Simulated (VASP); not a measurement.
# FeSi (P2_13) in VASP: further runs, part 2 of 2

VASP 6.6.1. The steps go on from the part before.

### Step 3. Relaxation of cell and atoms, r2SCAN

This run uses another cell than the first one, of 11.00 Å³/atom.

Input file POSCAR:

```
FeSi
1.0
    4.4476624440      0.0000000000      0.0000000000
    0.0000000000      4.4476624440      0.0000000000
    0.0000000000      0.0000000000      4.4476624440
Fe Si
4 4
Direct
    0.8639842234      0.6360157766      0.3639842234
    0.6360157766      0.3639842234      0.8639842234
    0.3639842234      0.8639842234      0.6360157766
    0.1360157766      0.1360157766      0.1360157766
    0.1592730395      0.3407269605      0.6592730395
    0.3407269605      0.6592730395      0.1592730395
    0.6592730395      0.1592730395      0.3407269605
    0.8407269605      0.8407269605      0.8407269605
```

Input file INCAR.step1:

```
PREC     = Accurate       # precision mode
ENCUT    = 600            # plane-wave cutoff, eV
ISMEAR   = -1             # smearing method
SIGMA    = 0.02           # smearing width, eV
LREAL    = F              # projectors in reciprocal space
LASPH    = T              # aspherical terms in the spheres
NELM     = 100            # most SCF steps
GGA      = PE             # functional
ALGO     = Normal         # electronic algorithm
EDIFF    = 1E-4           # SCF threshold, eV
LWAVE    = T              # write WAVECAR
LCHARG   = F              # write CHGCAR
```

Input file INCAR.step2:

```
PREC     = Accurate       # precision mode
ENCUT    = 600            # plane-wave cutoff, eV
EDIFF    = 1E-7           # SCF threshold, eV
ISMEAR   = -1             # smearing method
SIGMA    = 0.02           # smearing width, eV
LREAL    = F              # projectors in reciprocal space
LASPH    = T              # aspherical terms in the spheres
NELM     = 100            # most SCF steps
ALGO     = Normal         # electronic algorithm
ISIF     = 3              # what is computed and relaxed
LWAVE    = F              # write WAVECAR
LCHARG   = F              # write CHGCAR
METAGGA  = R2SCAN         # meta-GGA
LMIXTAU  = T            
IBRION   = 2              # ionic algorithm
NSW      = 80             # ionic steps
EDIFFG   = -0.005         # ionic threshold
ISTART   = 1
```

Input file KPOINTS:

```
Automatic mesh
0
Gamma
  6 6 6
```

Potentials or basis: VASP PAW PBE potentials, release 64 (Fe, Si).

Launch:

```bash
cat potpaw_PBE.64/Fe/POTCAR potpaw_PBE.64/Si/POTCAR > POTCAR
cp INCAR.step1 INCAR
mpirun -np 1 vasp_std > vasp.out
cp INCAR.step2 INCAR
mpirun -np 1 vasp_std > vasp.out
```

OUTCAR:

```text
PREC = Accurate
   ENCUT = 600
   EDIFF = 1E-7
   ISMEAR = -1
   LREAL = F
   LASPH = T
   NELM = 100
   ISIF = 3
   METAGGA = R2SCAN
   IBRION = 2
   NSW = 80
   EDIFFG = -0.005
   ISTART = 1

 ion  position               nearest neighbor table
   1  0.864  0.636  0.364-   5 2.27   6 2.31   7 2.31   8 2.31   7 2.50   8 2.50   6 2.50   3 2.73
                             4 2.73   3 2.73   4 2.73   2 2.73   2 2.73
   2  0.636  0.364  0.864-   6 2.27   5 2.31   8 2.31   7 2.31   5 2.50   7 2.50   8 2.50   3 2.73
                             3 2.73   4 2.73   4 2.73   1 2.73   1 2.73
   3  0.364  0.864  0.636-   7 2.27   5 2.31   8 2.31   6 2.31   6 2.50   5 2.50   8 2.50   2 2.73
                             1 2.73   1 2.73   2 2.73   4 2.73   4 2.73
   4  0.136  0.136  0.136-   8 2.27   7 2.31   6 2.31   5 2.31   6 2.50   5 2.50   7 2.50   1 2.73
                             2 2.73   1 2.73   2 2.73   3 2.73   3 2.73
   5  0.159  0.341  0.659-   1 2.27   2 2.31   3 2.31   4 2.31   3 2.50   4 2.50   2 2.50   8 2.76
                             6 2.76   6 2.76   8 2.76   7 2.76   7 2.76
   6  0.341  0.659  0.159-   2 2.27   1 2.31   4 2.31   3 2.31   1 2.50   3 2.50   4 2.50   8 2.76
                             5 2.76   5 2.76   7 2.76   7 2.76   8 2.76
   7  0.659  0.159  0.341-   3 2.27   1 2.31   4 2.31   2 2.31   2 2.50   1 2.50   4 2.50   8 2.76
                             8 2.76   5 2.76   6 2.76   6 2.76   5 2.76
   8  0.841  0.841  0.841-   4 2.27   3 2.31   2 2.31   1 2.31   2 2.50   1 2.50   3 2.50   5 2.76
                             6 2.76   7 2.76   7 2.76   5 2.76   6 2.76

  LATTYP: Found a simple cubic cell.
 ALAT       =     4.4476624440

  Lattice vectors:

 A1 = (   4.4476624440,   0.0000000000,   0.0000000000)
 A2 = (   0.0000000000,   4.4476624440,   0.0000000000)
 A3 = (   0.0000000000,   0.0000000000,   4.4476624440)

Analysis of symmetry for initial positions (statically):
=====================================================================
 Subroutine PRICEL returns:
 Original cell was already a primitive cell.

 Routine SETGRP: Setting up the symmetry group for a
 simple cubic supercell.

 Subroutine GETGRP returns: Found 12 space group operations
 (whereof  3 operations were pure point group operations)
 out of a pool of 48 trial point group operations.

The static configuration has the point symmetry C_3 .
 The point group associated with its full space group is T   .

Analysis of symmetry for dynamics (positions and initial velocities):
[... 133 lines left out ...]
   PSTRESS=    0.0 pullay stress
   NELECT =      48.0000    total number of electrons
   NUPDOWN=      -1.0000    fix difference up-down
   EMIN   =  10.00;   EMAX   =-10.00  energy-range for DOS
   EFERMI =   0.00;   METHOD = LEGACY
   ISMEAR =    -1;   SIGMA  =   0.02  broadening in eV -4-tet -1-fermi 0-gaus
   EFERMI_NEDOS =   21; number of points for ismear=-14 and -15
   IALGO  =     38    algorithm
   IMIX   =      4    mixing-type and parameters
     AMIX     =   0.40;   BMIX     =  1.00
     AMIX_MAG =   1.60;   BMIX_MAG =  1.00
  volume/ion in A,a.u.               =      11.00        74.22
  Fermi-wavevector in a.u.,A,eV,Ry     =   1.337694  2.527875 24.346606  1.789425
  Thomas-Fermi vector in A             =   2.466223
   LORBIT       =      0    0 simple, 1 ext, 2 COOP (PROOUT), +10 PAW based schemes
   METAGGA = R2SCAN    functional components
   LHFCALC =     F    Hartree Fock is set to
   AEXX    =    0.0000 exact exchange contribution
   IVDW    =     0    specifies the selected vdW correction
   LEPSILON=     F    determine dielectric tensor
   LRPA    =     F    only Hartree local field effects (RPA)
 conjugate gradient relaxation of ions
 non-spin polarized calculation
  energy-cutoff  :      600.00
  volume of cell :       87.98
 maximum number of plane-waves:      3016
   NGX = 17   NGY = 17   NGZ = 17

--------------------------------------- Ionic step        1  -------------------------------------------

 number of electron      48.0000013 magnetization

 Free energy of the ion-electron system (eV)
  ---------------------------------------------------
  ext. energy  EPLUGINS =         0.00000000
  ---------------------------------------------------
  free energy    TOTEN  =       -94.71309021 eV

  energy without entropy =      -94.71306880  energy(sigma->0) =      -94.71307950

 E-fermi :   9.7594     XC(G=0): -13.8103

 val. band max:        9.6104247498   @ k =   0.3333   0.0000   0.0000
 cond. band min:       9.9343520754   @ k =   0.3333   0.1667   0.0000
 fundamental gap:      0.3239273256
 Fermi energy:         9.7593816587

 k-point     1 :       0.0000    0.0000    0.0000
  band No.  band energies     occupation
      1      -4.3383      2.00000
      2       1.3444      2.00000
      3       1.3444      2.00000
      4       1.3444      2.00000
      5       4.2669      2.00000
      6       4.2669      2.00000
[... 1092 lines left out ...]
--------------------------------------- Ionic step        9  -------------------------------------------

 number of electron      48.0000005 magnetization

 Free energy of the ion-electron system (eV)
  ---------------------------------------------------
  ext. energy  EPLUGINS =         0.00000000
  ---------------------------------------------------
  free energy    TOTEN  =       -94.76730872 eV

  energy without entropy =      -94.76728724  energy(sigma->0) =      -94.76729798

 E-fermi :  10.1427     XC(G=0): -13.9752

 val. band max:        9.9946918913   @ k =   0.3333   0.0000   0.0000
 cond. band min:      10.3172541857   @ k =   0.3333   0.1667   0.0000
 fundamental gap:      0.3225622943
 Fermi energy:        10.1426945801

 k-point     1 :       0.0000    0.0000    0.0000
  band No.  band energies     occupation
      1      -4.2010      2.00000
      2       1.5833      2.00000
      3       1.5833      2.00000
      4       1.5833      2.00000
      5       4.5219      2.00000
      6       4.5219      2.00000
[... 792 lines left out ...]
  FREE ENERGIE OF THE ION-ELECTRON SYSTEM (eV)
  ---------------------------------------------------
  free  energy   TOTEN  =       -94.7673087152 eV

  energy  without entropy=      -94.7672872372  energy(sigma->0) =      -94.76729798

 reached required accuracy - stopping structural energy minimisation
```

OUTCAR.step1:

```text
PREC = Accurate
   ENCUT = 600
   ISMEAR = -1
   LREAL = F
   LASPH = T
[... 1017 lines left out ...]
      0.70839      1.51544      2.93222        -0.002260      0.002260     -0.002260
      1.51544      2.93222      0.70839         0.002260     -0.002260     -0.002260
      2.93222      0.70839      1.51544        -0.002260     -0.002260      0.002260
      3.73927      3.73927      3.73927         0.002260      0.002260      0.002260
 -----------------------------------------------------------------------------------
    total drift:                               -0.000001     -0.000001     -0.000000

  FREE ENERGIE OF THE ION-ELECTRON SYSTEM (eV)
  ---------------------------------------------------
  free  energy   TOTEN  =       -58.7810545113 eV

  energy  without entropy=      -58.7797851069  energy(sigma->0) =      -58.78041981
```

Wall time 13 min (1 thread of Intel Xeon 6975P-C (Granite Rapids), shared host); peak memory 0.25 GiB.

Results:

* Free energy: -94.7673 eV
* Relaxed volume: 10.68 Å³/atom
* Relaxed cell: a = 4.405 Å, b = 4.405 Å, c = 4.405 Å, α = 90.00°, β = 90.00°, γ = 90.00°
* Space group after relaxing (to 0.1 Å): P2_13 (No. 198)
* Energy gained by relaxing: 6.8 meV/atom
* Ionic steps: 9
* Pressure after relaxing: 0.0 GPa
* Band gap on the k mesh: 0.32 eV (least direct gap 0.35 eV)

The path:
```csv
step,energy change (eV),largest force (eV/Å),pressure (GPa),volume (Å³)
1,0.0000,0.0296,-6.74,87.98
2,0.0609,0.3033,11.21,82.22
3,-0.0523,0.0981,-0.09,85.59
4,-0.0523,0.1007,0.06,85.54
5,-0.0538,0.0472,0.08,85.48
6,-0.0542,0.0017,0.10,85.42
7,-0.0542,0.0025,0.09,85.42
8,-0.0542,0.0022,-0.14,85.50
9,-0.0542,0.0006,0.01,85.45
```

Final structure:
```xyz
8
Lattice="4.4046 0.0000 0.0000 0.0000 4.4046 0.0000 0.0000 0.0000 4.4046" Properties=species:S:1:pos:R:3 pbc="T T T"
Fe    3.8013    2.8056    1.5990
Fe    2.8056    1.5990    3.8013
Fe    1.5990    3.8013    2.8056
Fe    0.6033    0.6033    0.6033
Si    0.6996    1.5027    2.9019
Si    1.5027    2.9019    0.6996
Si    2.9019    0.6996    1.5027
Si    3.7050    3.7050    3.7050
```

Caveat: the PAW data sets were made with another functional, which shifts forces and pressure a little.
